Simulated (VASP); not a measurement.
# Sn2GeO3 (P4/nmm) in VASP: single point with PBE

Aim: the single point of Sn2GeO3 with PBE.

Everything below comes from runs of VASP 6.6.1. Logs are shortened: lines on timing, memory, paths and dates and some standing lists are left out, and cuts for length are marked.

### 1 The cell of the first run

Symmetry: P4/nmm, No. 129, tetragonal system. Conventional cell: a = 3.792 Å, b = 3.792 Å, c = 14.724 Å, α = 90.00°, β = 90.00°, γ = 90.00°. Sn (site symmetry 4mm) has 4 O at 2.24 Å within 3.0 Å. Within 3.0 Å of Sn (site symmetry 4mm) lie 4 O at 2.24 Å. Ge (site symmetry 4mm) has 4 O at 2.13 Å within 2.8 Å. Within 3.0 Å of O (site symmetry 2mm) lie 4 Sn at 2.24 Å and 4 O at 2.68 Å. Within 2.8 Å of O (site symmetry -4m2) lie 4 Ge at 2.13 Å and 4 O at 2.68 Å.

### 2 Single point, PBE

Input file INCAR:

```
SYSTEM = Sn2GeO3
  ALGO = Normal
  EDIFF = 1E-6
  ENCUT = 1340
  GGA = PE
  GGA_COMPAT = .FALSE.
  ISIF = 2
  ISMEAR = 0
  LASPH = .TRUE.
  LCHARG = .FALSE.
  LREAL = .FALSE.
  LWAVE = .FALSE.
  NBANDS = 72
  NELM = 120
  PREC = Accurate
  SIGMA = 0.1
```

Input file KPOINTS:

```
k-points
0
G
  4 4 2
  0 0 0
```

Input file POSCAR:

```
Sn2GeO3
1.0
    3.7920761000      0.0000000000      0.0000000000
    0.0000000000      3.7920761000      0.0000000000
    0.0000000000      0.0000000000     14.7242394000
Sn Ge O
4 2 6
Direct
    0.0000000000      0.5000000000      0.9055480000
    0.0000000000      0.5000000000      0.2556770000
    0.5000000000      0.0000000000      0.0944520000
    0.5000000000      0.0000000000      0.7443230000
    0.0000000000      0.5000000000      0.5660160000
    0.5000000000      0.0000000000      0.4339840000
    0.5000000000      0.5000000000      0.8250970000
    0.5000000000      0.5000000000      0.1749030000
    0.5000000000      0.5000000000      0.5000000000
    0.0000000000      0.0000000000      0.8250970000
    0.0000000000      0.0000000000      0.1749030000
    0.0000000000      0.0000000000      0.5000000000
```

Potentials or basis: VASP PAW PBE potentials, release 64 (Sn_d, Ge_d, O_h).

Launch:

```bash
$ cat potpaw_PBE.64/Sn_d/POTCAR potpaw_PBE.64/Ge_d/POTCAR potpaw_PBE.64/O_h/POTCAR > POTCAR
$ mpirun -np 1 vasp_std > vasp.out
```

OUTCAR:

```text
SYSTEM = Sn2GeO3
   EDIFF = 1E-6
   ENCUT = 1340
   GGA = PE
   ISIF = 2
   ISMEAR = 0
   LASPH = .TRUE.
   LREAL = .FALSE.
   NELM = 120
   PREC = Accurate

 ion  position               nearest neighbor table
   1  0.000  0.500  0.906-   7 2.24  10 2.24  10 2.24   7 2.24   4 3.58   4 3.58   4 3.58   4 3.58

   2  0.000  0.500  0.256-   8 2.24  11 2.24  11 2.24   8 2.24   3 3.58   3 3.58   3 3.58   3 3.58

   3  0.500  0.000  0.094-   8 2.24  11 2.24   8 2.24  11 2.24   2 3.58   2 3.58   2 3.58   2 3.58

   4  0.500  0.000  0.744-   7 2.24  10 2.24   7 2.24  10 2.24   1 3.58   1 3.58   1 3.58   1 3.58

   5  0.000  0.500  0.566-   9 2.13  12 2.13  12 2.13   9 2.13
   6  0.500  0.000  0.434-   9 2.13  12 2.13   9 2.13  12 2.13
   7  0.500  0.500  0.825-   1 2.24   1 2.24   4 2.24   4 2.24
   8  0.500  0.500  0.175-   3 2.24   3 2.24   2 2.24   2 2.24
   9  0.500  0.500  0.500-   5 2.13   6 2.13   6 2.13   5 2.13
  10  0.000  0.000  0.825-   1 2.24   1 2.24   4 2.24   4 2.24
  11  0.000  0.000  0.175-   3 2.24   3 2.24   2 2.24   2 2.24
  12  0.000  0.000  0.500-   5 2.13   6 2.13   5 2.13   6 2.13

  LATTYP: Found a simple tetragonal cell.
 ALAT       =     3.7920761000
 C/A-ratio  =     3.8828966012

  Lattice vectors:

 A1 = (   3.7920761000,   0.0000000000,   0.0000000000)
 A2 = (   0.0000000000,   3.7920761000,   0.0000000000)
 A3 = (   0.0000000000,   0.0000000000,  14.7242394000)

Analysis of symmetry for initial positions (statically):
=====================================================================
 Subroutine PRICEL returns:
 Original cell was already a primitive cell.

 Routine SETGRP: Setting up the symmetry group for a
 simple tetragonal supercell.

 Subroutine GETGRP returns: Found 16 space group operations
 (whereof  8 operations were pure point group operations)
 out of a pool of 16 trial point group operations.

The static configuration has the point symmetry D_2d.
 The point group associated with its full space group is D_4h.

Analysis of symmetry for dynamics (positions and initial velocities):
=====================================================================
 Subroutine PRICEL returns:
 Original cell was already a primitive cell.

 Routine SETGRP: Setting up the symmetry group for a
 simple tetragonal supercell.

 Subroutine GETGRP returns: Found 16 space group operations
 (whereof  8 operations were pure point group operations)
 out of a pool of 16 trial point group operations.

The dynamic configuration has the point symmetry D_2d.
 The point group associated with its full space group is D_4h.

 Subroutine INISYM returns: Found 16 space group operations
 (whereof  8 operations are pure point group operations),
 and found     1 'primitive' translations

----------------------------------------------------------------------------------------

                                     Primitive cell

  volume of cell :     211.7322

  direct lattice vectors                    reciprocal lattice vectors
     3.792076100  0.000000000  0.000000000     0.263707788  0.000000000  0.000000000
     0.000000000  3.792076100  0.000000000     0.000000000  0.263707788  0.000000000
     0.000000000  0.000000000 14.724239400     0.000000000  0.000000000  0.067915223

  length of vectors
     3.792076100  3.792076100 14.724239400     0.263707788  0.263707788  0.067915223

  position of ions in fractional coordinates (direct lattice)
     0.000000000  0.500000000  0.905548000
     0.000000000  0.500000000  0.255677000
     0.500000000  0.000000000  0.094452000
     0.500000000  0.000000000  0.744323000
     0.000000000  0.500000000  0.566016000
     0.500000000  0.000000000  0.433984000
     0.500000000  0.500000000  0.825097000
     0.500000000  0.500000000  0.174903000
     0.500000000  0.500000000  0.500000000
     0.000000000  0.000000000  0.825097000
     0.000000000  0.000000000  0.174903000
     0.000000000  0.000000000  0.500000000

  ion indices of the primitive-cell ions
   primitive index   ion index
                 1           1
                 2           2
                 3           3
                 4           4
                 5           5
                 6           6
                 7           7
                 8           8
                 9           9
                10          10
                11          11
                12          12

----------------------------------------------------------------------------------------

 KPOINTS: k-points

Automatic generation of k-mesh.
 Grid dimensions read from file:
 generate k-points for:    4    4    2

 Generating k-lattice:

  Cartesian coordinates                     Fractional coordinates (reciprocal lattice)
     0.065926947  0.000000000  0.000000000     0.250000000  0.000000000  0.000000000
     0.000000000  0.065926947  0.000000000     0.000000000  0.250000000  0.000000000
     0.000000000  0.000000000  0.033957611     0.000000000  0.000000000  0.500000000

  Length of vectors
     0.065926947  0.065926947  0.033957611

  Shift w.r.t. Gamma in fractional coordinates (k-lattice)
     0.000000000  0.000000000  0.000000000

 Subroutine IBZKPT returns following result:
 ===========================================

 Found     12 irreducible k-points:

 Following reciprocal coordinates:
            Coordinates               Weight
  0.000000  0.000000  0.000000      1.000000
  0.250000  0.000000  0.000000      4.000000
  0.500000  0.000000  0.000000      2.000000
  0.250000  0.250000  0.000000      4.000000
  0.500000  0.250000  0.000000      4.000000
  0.500000  0.500000  0.000000      1.000000
  0.000000  0.000000  0.500000      1.000000
  0.250000  0.000000  0.500000      4.000000
  0.500000  0.000000  0.500000      2.000000
  0.250000  0.250000  0.500000      4.000000
  0.500000  0.250000  0.500000      4.000000
  0.500000  0.500000  0.500000      1.000000
   k-points           NKPTS =     12   k-points in BZ     NKDIM =     12   number of bands    NBANDS=     72
   number of dos      NEDOS =    301   number of ions     NIONS =     12
   total plane-waves  NPLWV = 414720
   dimension x,y,z NGX =    48 NGY =   48 NGZ =  180
   dimension x,y,z NGXF=    96 NGYF=   96 NGZF=  360
   ions per type =               4   2   6
   NGX,Y,Z   is equivalent  to a cutoff of  21.04, 21.04, 20.32 a.u.
   NGXF,Y,Z  is equivalent  to a cutoff of  42.09, 42.09, 40.65 a.u.
 SYSTEM =  Sn2GeO3
   PREC   = accura    normal or accurate (medium, high low for compatibility)
   ISTART =      0    job   : 0-new  1-cont  2-samecut
   ICHARG =      2    charge: 1-file 2-atom 10-const
   ISPIN  =      1    spin polarized calculation?
   LNONCOLLINEAR =      F non collinear calculations
   LSORBIT =      F    spin-orbit coupling
   LASPH  =      T    aspherical Exc in radial PAW
   ENCUT  = 1340.0 eV  98.49 Ry    9.92 a.u.  11.32 11.32 43.95*2*pi/ulx,y,z
   NELM   =    120;   NELMIN=  2; NELMDL= -5     # of ELM steps
   EDIFF  = 0.1E-05   stopping-criterion for ELM
   LREAL  =      F    real-space projection
   EDIFFG = 0.1E-04   stopping-criterion for IOM
   NSW    =      0    number of steps for IOM
   IBRION =     -1    ionic relax: 0-MD 1-quasi-New 2-CG
   NFREE  =      0    steps in history (QN), initial steepest desc. (CG)
   ISIF   =      2    stress and relaxation
   ISYM   =      2    0-nonsym 1-usesym 2-fastsym
   POTIM  = 0.5000    time-step for ionic-motion
   TEBEG  =    0.0;   TEEND  =   0.0 temperature during run
   PSTRESS=    0.0 pullay stress
   NELECT =     120.0000    total number of electrons
   NUPDOWN=      -1.0000    fix difference up-down
   EMIN   =  10.00;   EMAX   =-10.00  energy-range for DOS
   EFERMI =   0.00;   METHOD = LEGACY
   ISMEAR =     0;   SIGMA  =   0.10  broadening in eV -4-tet -1-fermi 0-gaus
   EFERMI_NEDOS =   21; number of points for ismear=-14 and -15
   IALGO  =     38    algorithm
   IMIX   =      4    mixing-type and parameters
     AMIX     =   0.40;   BMIX     =  1.00
     AMIX_MAG =   1.60;   BMIX_MAG =  1.00
  volume/ion in A,a.u.               =      17.64       119.07
  Fermi-wavevector in a.u.,A,eV,Ry     =   1.354793  2.560187 24.973003  1.835464
  Thomas-Fermi vector in A             =   2.481935
   LORBIT       =      0    0 simple, 1 ext, 2 COOP (PROOUT), +10 PAW based schemes
   GGA     = PE    functional components
   LHFCALC =     F    Hartree Fock is set to
   AEXX    =    0.0000 exact exchange contribution
   IVDW    =     0    specifies the selected vdW correction
   LEPSILON=     F    determine dielectric tensor
   LRPA    =     F    only Hartree local field effects (RPA)
 non-spin polarized calculation
 Gauss-broadening in eV      SIGMA  =   0.10
  energy-cutoff  :     1340.00
  volume of cell :      211.73
 maximum number of plane-waves:     23668
 NGX is ok and might be reduce to    48
   NGX = 23   NGY = 23   NGZ = 87

 number of electron     120.0000004 magnetization

 Free energy of the ion-electron system (eV)
  ---------------------------------------------------
  ext. energy  EPLUGINS =         0.00000000
  ---------------------------------------------------
  free energy    TOTEN  =       -68.56761890 eV

  energy without entropy =      -68.56761890  energy(sigma->0) =      -68.56761890

 E-fermi :   6.1412     XC(G=0):  -9.9728

 val. band max:        5.6893574294   @ k =   0.0000   0.0000   0.5000
 cond. band min:       6.5904735728   @ k =   0.5000   0.5000   0.0000
 fundamental gap:      0.9011161434
 Fermi energy:         6.1411519242

 k-point     1 :       0.0000    0.0000    0.0000
  band No.  band energies     occupation
      1     -18.9813      2.00000
      2     -18.8841      2.00000
      3     -18.8795      2.00000
      4     -18.8707      2.00000
      5     -18.8707      2.00000
      6     -18.8591      2.00000
[... 64 lines left out ...]
     71      11.0805      0.00000
     72      11.0805      0.00000

 k-point     2 :       0.2500    0.0000    0.0000
  band No.  band energies     occupation
      1     -18.9654      2.00000
      2     -18.8898      2.00000
      3     -18.8818      2.00000
      4     -18.8773      2.00000
      5     -18.8674      2.00000
      6     -18.8580      2.00000
[... 64 lines left out ...]
     71      11.4037      0.00000
     72      11.5310      0.00000

 k-point     3 :       0.5000    0.0000    0.0000
  band No.  band energies     occupation
      1     -18.9282      2.00000
      2     -18.9282      2.00000
      3     -18.8830      2.00000
      4     -18.8830      2.00000
      5     -18.8614      2.00000
      6     -18.8614      2.00000
[... 664 lines left out ...]
     71      11.1143      0.00000
     72      11.1143      0.00000

 k-point    12 :       0.5000    0.5000    0.5000
  band No.  band energies     occupation
      1     -18.9218      2.00000
      2     -18.9218      2.00000
      3     -18.8773      2.00000
      4     -18.8773      2.00000
      5     -18.8770      2.00000
      6     -18.8770      2.00000
[... 64 lines left out ...]
     71      11.0784      0.00000
     72      11.0790      0.00000

------------------------ aborting loop because EDIFF is reached ----------------------------------------

  FORCE on cell =-STRESS in cart. coord.  units (eV):
  Direction    XX          YY          ZZ          XY          YZ          ZX
  --------------------------------------------------------------------------------------
  -------------------------------------------------------------------------------------
  Total        0.2117633      0.2117633      0.3183406      0.0000000      0.0000000      0.0000000
  in kB        1.6024123      1.6024123      2.4088825      0.0000000      0.0000000      0.0000000
  external PRESSURE =       1.8712357 kB  Pullay stress =       0.0000000 kB

 VOLUME and BASIS-vectors are now :
 -----------------------------------------------------------------------------
  energy-cutoff  :     1340.00
  volume of cell :      211.73
      direct lattice vectors                 reciprocal lattice vectors
     3.792076100  0.000000000  0.000000000     0.263707788  0.000000000  0.000000000
     0.000000000  3.792076100  0.000000000     0.000000000  0.263707788  0.000000000
     0.000000000  0.000000000 14.724239400     0.000000000  0.000000000  0.067915223

 POSITION                                       TOTAL-FORCE (eV/Angst)
 -----------------------------------------------------------------------------------
      0.00000      1.89604     13.33351        -0.000000     -0.000000      0.058899
      0.00000      1.89604      3.76465         0.000000      0.000000      0.060806
      1.89604      0.00000      1.39073        -0.000000     -0.000000     -0.058899
      1.89604      0.00000     10.95959        -0.000000     -0.000000     -0.060806
      0.00000      1.89604      8.33416        -0.000000     -0.000000      0.072835
      1.89604      0.00000      6.39008         0.000000     -0.000000     -0.072835
      1.89604      1.89604     12.14893         0.000000      0.000000      0.000604
      1.89604      1.89604      2.57531         0.000000     -0.000000     -0.000604
      1.89604      1.89604      7.36212         0.000000     -0.000000      0.000000
      0.00000      0.00000     12.14893        -0.000000     -0.000000      0.000604
      0.00000      0.00000      2.57531        -0.000000     -0.000000     -0.000604
      0.00000      0.00000      7.36212        -0.000000      0.000000      0.000000
 -----------------------------------------------------------------------------------
    total drift:                                0.000000      0.000000     -0.000000

  FREE ENERGIE OF THE ION-ELECTRON SYSTEM (eV)
  ---------------------------------------------------
  free  energy   TOTEN  =       -68.5676189026 eV

  energy  without entropy=      -68.5676189025  energy(sigma->0) =      -68.56761890
```

Wall time 17 min (1 thread of AMD EPYC 7R32 (Zen 2), shared host); peak memory 1.1 GiB.

What came out:

```
Free energy            : -68.5676 eV
Pressure               : 0.2 GPa
Largest force          : 0.073 eV/Å
Band gap on the k mesh : 0.90 eV (least direct gap 1.49 eV)
```

Forces on the atoms (eV/Å):
```
Sn   0.000  0.000  0.059
Sn   0.000  0.000  0.061
Sn   0.000  0.000 -0.059
Sn   0.000  0.000 -0.061
Ge   0.000  0.000  0.073
Ge   0.000  0.000 -0.073
O    0.000  0.000  0.001
O    0.000  0.000 -0.001
O    0.000  0.000  0.000
O    0.000  0.000  0.001
O    0.000  0.000 -0.001
O    0.000  0.000  0.000
```

Stress tensor (GPa, compression positive):
```
0.16 0.00 0.00
0.00 0.16 0.00
0.00 0.00 0.24
```

Levels at points of the mesh, in eV from the valence-band top:
```tsv
k point	band 56	band 57	band 58	band 59	band 60	band 61	band 62	band 63	band 64	band 65
(0.00, 0.00, 0.00)	-2.50	-2.50	-1.10	-0.89	-0.24	1.54	2.05	2.38	3.78	3.78
(0.50, 0.00, 0.00)	-2.06	-1.47	-1.47	-1.36	-1.36	2.69	2.69	3.05	3.05	3.74
(0.50, 0.50, 0.00)	-1.85	-1.85	-1.85	-1.47	-1.47	0.90	0.90	2.19	2.19	2.28
(0.00, 0.00, 0.50)	-2.50	-2.50	-1.57	-0.76	0.00	1.49	2.01	2.36	3.62	3.62
(0.50, 0.00, 0.50)	-1.86	-1.80	-1.80	-1.22	-1.22	2.69	2.69	3.06	3.06	3.73
(0.50, 0.50, 0.50)	-1.85	-1.74	-1.74	-1.57	-1.57	1.19	1.19	1.37	1.37	3.16
```

Caveat: spin-orbit coupling is left out, which moves the levels of the heavy elements.
